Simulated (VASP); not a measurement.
# Mo in VASP: single point with PBE

Aim: the single point of Mo with PBE.

Everything below comes from runs of VASP 6.6.1. Logs are shortened: lines on timing, memory, paths and dates and some standing lists are left out, and cuts for length are marked.

## 1. The cell of the first run

The cell holds a slab with vacuum, 3 atoms: a = 3.064 Å, b = 3.064 Å, c = 21.855 Å, α = 90.00°, β = 90.00°, γ = 90.00°.

## 2. Single point, PBE

Contents of INCAR:

```
SYSTEM = Mo
PREC     = Accurate       ! precision mode
ENCUT    = 400            ! plane-wave cutoff, eV
EDIFF    = 1E-6           ! SCF threshold, eV
ISMEAR   = 1              ! smearing method
SIGMA    = 0.1            ! smearing width, eV
LREAL    = .FALSE.        ! projectors in reciprocal space
LASPH    = .TRUE.         ! aspherical terms in the spheres
NELM     = 120            ! most SCF steps
ALGO     = Normal         ! electronic algorithm
ISIF     = 2              ! what is computed and relaxed
LWAVE    = .FALSE.        ! write WAVECAR
LCHARG   = .FALSE.        ! write CHGCAR
LDIPOL   = .TRUE.       
IDIPOL   = 3            
DIPOL    = 0.5 0.5 0.637
GGA      = PE             ! functional
NBANDS   = 28             ! bands
GGA_COMPAT= .FALSE.      
NELMDL   = -8
```

Contents of KPOINTS:

```
regular mesh
0
G
  12 12 1
  0 0 0
```

Contents of POSCAR:

```
Mo
1.0
    3.0636050812      0.0000000000      0.0000000000
    0.0000000000      3.0636050812      0.0000000000
    0.0000000000      0.0000000000     21.8549611270
Mo
3
Direct
    0.5000000000      0.5000000000      0.5662016833
    0.0000000000      0.0000000000      0.6382121004
    0.5000000000      0.5000000000      0.7068844660
```

Potentials or basis: VASP PAW PBE potentials, release 64 (Mo_sv).

On the command line:

```
$ cat potpaw_PBE.64/Mo_sv/POTCAR > POTCAR
$ mpirun -np 1 vasp_std > vasp.out
```

OUTCAR:

```text
SYSTEM = Mo
   PREC = Accurate
   ENCUT = 400
   EDIFF = 1E-6
   ISMEAR = 1
   LREAL = .FALSE.
   LASPH = .TRUE.
   NELM = 120
   ISIF = 2
   GGA = PE
   NELMDL = -8

 ion  position               nearest neighbor table
   1  0.500  0.500  0.566-   2 2.68   2 2.68   2 2.68   2 2.68   3 3.07
   2  0.000  0.000  0.638-   3 2.64   3 2.64   3 2.64   3 2.64   1 2.68   1 2.68   1 2.68   1 2.68

   3  0.500  0.500  0.707-   2 2.64   2 2.64   2 2.64   2 2.64   1 3.07

  LATTYP: Found a simple tetragonal cell.
 ALAT       =     3.0636050812
 C/A-ratio  =     7.1337396785

  Lattice vectors:

 A1 = (   3.0636050812,   0.0000000000,   0.0000000000)
 A2 = (   0.0000000000,   3.0636050812,   0.0000000000)
 A3 = (   0.0000000000,   0.0000000000,  21.8549611270)

Analysis of symmetry for initial positions (statically):
=====================================================================
 Subroutine PRICEL returns:
 Original cell was already a primitive cell.

 Routine SETGRP: Setting up the symmetry group for a
 simple tetragonal supercell.

 Subroutine GETGRP returns: Found  8 space group operations
 (whereof  8 operations were pure point group operations)
 out of a pool of 16 trial point group operations.

The static configuration has the point symmetry C_4v.

Analysis of symmetry for dynamics (positions and initial velocities):
=====================================================================
 Subroutine PRICEL returns:
 Original cell was already a primitive cell.

 Routine SETGRP: Setting up the symmetry group for a
 simple tetragonal supercell.

 Subroutine GETGRP returns: Found  8 space group operations
 (whereof  8 operations were pure point group operations)
 out of a pool of 16 trial point group operations.

The dynamic configuration has the point symmetry C_4v.

 Subroutine INISYM returns: Found  8 space group operations
 (whereof  8 operations are pure point group operations),
 and found     1 'primitive' translations

----------------------------------------------------------------------------------------

                                     Primitive cell

  volume of cell :     205.1236

  direct lattice vectors                    reciprocal lattice vectors
     3.063605081  0.000000000  0.000000000     0.326412829  0.000000000  0.000000000
     0.000000000  3.063605081  0.000000000     0.000000000  0.326412829  0.000000000
     0.000000000  0.000000000 21.854961127     0.000000000  0.000000000  0.045756201

  length of vectors
     3.063605081  3.063605081 21.854961127     0.326412829  0.326412829  0.045756201

  position of ions in fractional coordinates (direct lattice)
     0.500000000  0.500000000  0.566201683
     0.000000000  0.000000000  0.638212100
     0.500000000  0.500000000  0.706884466

  ion indices of the primitive-cell ions
   primitive index   ion index
                 1           1
                 2           2
                 3           3

----------------------------------------------------------------------------------------

 KPOINTS: regular mesh

Automatic generation of k-mesh.
 Grid dimensions read from file:
 generate k-points for:   12   12    1

 Generating k-lattice:

  Cartesian coordinates                     Fractional coordinates (reciprocal lattice)
     0.027201069  0.000000000  0.000000000     0.083333333  0.000000000  0.000000000
     0.000000000  0.027201069  0.000000000     0.000000000  0.083333333  0.000000000
     0.000000000  0.000000000  0.045756201     0.000000000  0.000000000  1.000000000

  Length of vectors
     0.027201069  0.027201069  0.045756201

  Shift w.r.t. Gamma in fractional coordinates (k-lattice)
     0.000000000  0.000000000  0.000000000

 Subroutine IBZKPT returns following result:
 ===========================================

 Found     28 irreducible k-points:

 Following reciprocal coordinates:
            Coordinates               Weight
  0.000000  0.000000  0.000000      1.000000
  0.083333  0.000000  0.000000      4.000000
  0.166667  0.000000  0.000000      4.000000
  0.250000  0.000000  0.000000      4.000000
  0.333333  0.000000  0.000000      4.000000
  0.416667  0.000000  0.000000      4.000000
[... 16 lines left out ...]
  0.333333  0.333333  0.000000      4.000000
  0.416667  0.333333  0.000000      8.000000
 [... further k-points ...]
   k-points           NKPTS =     28   k-points in BZ     NKDIM =     28   number of bands    NBANDS=     28
   number of dos      NEDOS =    301   number of ions     NIONS =      3
   total plane-waves  NPLWV =  57600
   dimension x,y,z NGX =    20 NGY =   20 NGZ =  144
   dimension x,y,z NGXF=    40 NGYF=   40 NGZF=  288
   ions per type =               3
   NGX,Y,Z   is equivalent  to a cutoff of  10.85, 10.85, 10.95 a.u.
   NGXF,Y,Z  is equivalent  to a cutoff of  21.71, 21.71, 21.91 a.u.
 SYSTEM =  Mo
   PREC   = accura    normal or accurate (medium, high low for compatibility)
   ISTART =      0    job   : 0-new  1-cont  2-samecut
   ICHARG =      2    charge: 1-file 2-atom 10-const
   ISPIN  =      1    spin polarized calculation?
   LNONCOLLINEAR =      F non collinear calculations
   LSORBIT =      F    spin-orbit coupling
   LASPH  =      T    aspherical Exc in radial PAW
   ENCUT  =  400.0 eV  29.40 Ry    5.42 a.u.   5.00  5.00 35.64*2*pi/ulx,y,z
   NELM   =    120;   NELMIN=  2; NELMDL= -8     # of ELM steps
   EDIFF  = 0.1E-05   stopping-criterion for ELM
   LREAL  =      F    real-space projection
   EDIFFG = 0.1E-04   stopping-criterion for IOM
   NSW    =      0    number of steps for IOM
   IBRION =     -1    ionic relax: 0-MD 1-quasi-New 2-CG
   NFREE  =      0    steps in history (QN), initial steepest desc. (CG)
   ISIF   =      2    stress and relaxation
   ISYM   =      2    0-nonsym 1-usesym 2-fastsym
   POTIM  = 0.5000    time-step for ionic-motion
   TEBEG  =    0.0;   TEEND  =   0.0 temperature during run
   PSTRESS=    0.0 pullay stress
   NELECT =      42.0000    total number of electrons
   NUPDOWN=      -1.0000    fix difference up-down
   EMIN   =  10.00;   EMAX   =-10.00  energy-range for DOS
   EFERMI =   0.00;   METHOD = LEGACY
   ISMEAR =     1;   SIGMA  =   0.10  broadening in eV -4-tet -1-fermi 0-gaus
   EFERMI_NEDOS =   21; number of points for ismear=-14 and -15
   IALGO  =     38    algorithm
   IMIX   =      4    mixing-type and parameters
     AMIX     =   0.40;   BMIX     =  1.00
     AMIX_MAG =   1.60;   BMIX_MAG =  1.00
  volume/ion in A,a.u.               =      68.37       461.41
  Fermi-wavevector in a.u.,A,eV,Ry     =   0.964908  1.823412 12.667679  0.931048
  Thomas-Fermi vector in A             =   2.094580
   LORBIT       =      0    0 simple, 1 ext, 2 COOP (PROOUT), +10 PAW based schemes
   GGA     = PE    functional components
   LHFCALC =     F    Hartree Fock is set to
   AEXX    =    0.0000 exact exchange contribution
   IVDW    =     0    specifies the selected vdW correction
   LEPSILON=     F    determine dielectric tensor
   LRPA    =     F    only Hartree local field effects (RPA)
 non-spin polarized calculation
 Methfessel and Paxton  Order N= 1 SIGMA  =   0.10
  energy-cutoff  :      400.00
  volume of cell :      205.12
 maximum number of plane-waves:      3776
 NGX is ok and might be reduce to    20

 dipolmoment           0.000000      0.000000      0.190956 electrons x Angstroem

 number of electron      42.0000012 magnetization

 dipolmoment           0.000000      0.000000     -0.004961 electrons x Angstroem

 Free energy of the ion-electron system (eV)
  ---------------------------------------------------
  ext. energy  EPLUGINS =         0.00000000
  ---------------------------------------------------
  free energy    TOTEN  =       -28.77345461 eV

  energy without entropy =      -28.77094736  energy(sigma->0) =      -28.77261886

 E-fermi :  -0.2591     XC(G=0):  -4.0888

 val. band max:       -0.2754265880   @ k =   0.2500   0.1667   0.0000
 cond. band min:      -0.2581075844   @ k =   0.3333   0.1667   0.0000
 fundamental gap:      0.0173190036
 Fermi energy:        -0.2590639508

 k-point     1 :       0.0000    0.0000    0.0000
  band No.  band energies     occupation
      1     -61.4476      2.00000
      2     -61.1861      2.00000
      3     -61.0028      2.00000
      4     -35.7478      2.00000
      5     -35.6099      2.00000
      6     -35.6099      2.00000
[... 20 lines left out ...]
     27       2.4573      0.00000
     28       2.5051      0.00000

 k-point     2 :       0.0833    0.0000    0.0000
  band No.  band energies     occupation
      1     -61.4386      2.00000
      2     -61.1842      2.00000
      3     -61.0080      2.00000
      4     -35.7542      2.00000
      5     -35.6859      2.00000
      6     -35.5946      2.00000
[... 20 lines left out ...]
     27       2.1212      0.00000
     28       2.5565      0.00000

 k-point     3 :       0.1667    0.0000    0.0000
  band No.  band energies     occupation
      1     -61.4126      2.00000
      2     -61.1791      2.00000
      3     -61.0237      2.00000
      4     -35.8158      2.00000
      5     -35.7760      2.00000
      6     -35.5490      2.00000
[... 20 lines left out ...]
     27       1.5273     -0.00000
     28       2.4867      0.00000

 k-point     4 :       0.2500    0.0000    0.0000
  band No.  band energies     occupation
      1     -61.3725      2.00000
      2     -61.1726      2.00000
      3     -61.0493      2.00000
      4     -35.9388      2.00000
      5     -35.8303      2.00000
      6     -35.4777      2.00000
[... 578 lines left out ...]
     27       2.6314      0.00000
     28       3.6645      0.00000

 k-point    23 :       0.3333    0.3333    0.0000
  band No.  band energies     occupation
      1     -61.2517      2.00000
      2     -61.1559      2.00000
      3     -61.0996      2.00000
      4     -35.9817      2.00000
      5     -35.9582      2.00000
      6     -35.7064      2.00000
[... 20 lines left out ...]
     27       2.1638      0.00000
     28       2.9653      0.00000

 k-point    24 :       0.4167    0.3333    0.0000
  band No.  band energies     occupation
      1     -61.2263      2.00000
      2     -61.1601      2.00000
      3     -61.1046      2.00000
      4     -36.0547      2.00000
      5     -35.9743      2.00000
      6     -35.6706      2.00000
[... 20 lines left out ...]
     27       2.7123      0.00000
     28       2.8892      0.00000

 [... further k-points ...]

------------------------ aborting loop because EDIFF is reached ----------------------------------------

 vacuum level on the upper side and lower side of the slab       (xc-potential included)        -0.054         0.039

  FORCE on cell =-STRESS in cart. coord.  units (eV):
  Direction    XX          YY          ZZ          XY          YZ          ZX
  --------------------------------------------------------------------------------------
  -------------------------------------------------------------------------------------
  Total       -3.0945711     -3.0945711     -0.5119924      0.0000000     -0.0000000      0.0000000
  in kB      -24.1710461    -24.1710461     -3.9990654      0.0000000     -0.0000000      0.0000000
  external PRESSURE =     -17.4470526 kB  Pullay stress =       0.0000000 kB

 VOLUME and BASIS-vectors are now :
 -----------------------------------------------------------------------------
  energy-cutoff  :      400.00
  volume of cell :      205.12
      direct lattice vectors                 reciprocal lattice vectors
     3.063605081  0.000000000  0.000000000     0.326412829  0.000000000  0.000000000
     0.000000000  3.063605081  0.000000000     0.000000000  0.326412829  0.000000000
     0.000000000  0.000000000 21.854961127     0.000000000  0.000000000  0.045756201

 POSITION                                       TOTAL-FORCE (eV/Angst)
 -----------------------------------------------------------------------------------
      1.53180      1.53180     12.37432        -0.000000      0.000000      0.236486
      0.00000      0.00000     13.94810         0.000000      0.000000     -0.352091
      1.53180      1.53180     15.44893        -0.000000      0.000000      0.115605
 -----------------------------------------------------------------------------------
    total drift:                               -0.000000      0.000000      0.000615

  FREE ENERGIE OF THE ION-ELECTRON SYSTEM (eV)
  ---------------------------------------------------
  free  energy   TOTEN  =       -28.7734546120 eV

  energy  without entropy=      -28.7709473605  energy(sigma->0) =      -28.77261886

 vacuum level on the upper side and lower side of the slab         3.909         4.006
```

Run time: 2.8 min. Hardware: 1 thread of Intel Xeon 8481C, shared host; peak memory 0.27 GiB.

Results:

```
Free energy            : -28.7735 eV
Largest force          : 0.352 eV/Å
Band gap on the k mesh : zero (bands 21 and 22 overlap by 1.50 eV)
```

Forces in eV/Å, atoms in the order of the input:
```
Mo   0.000  0.000  0.236
Mo   0.000  0.000 -0.352
Mo   0.000  0.000  0.116
```
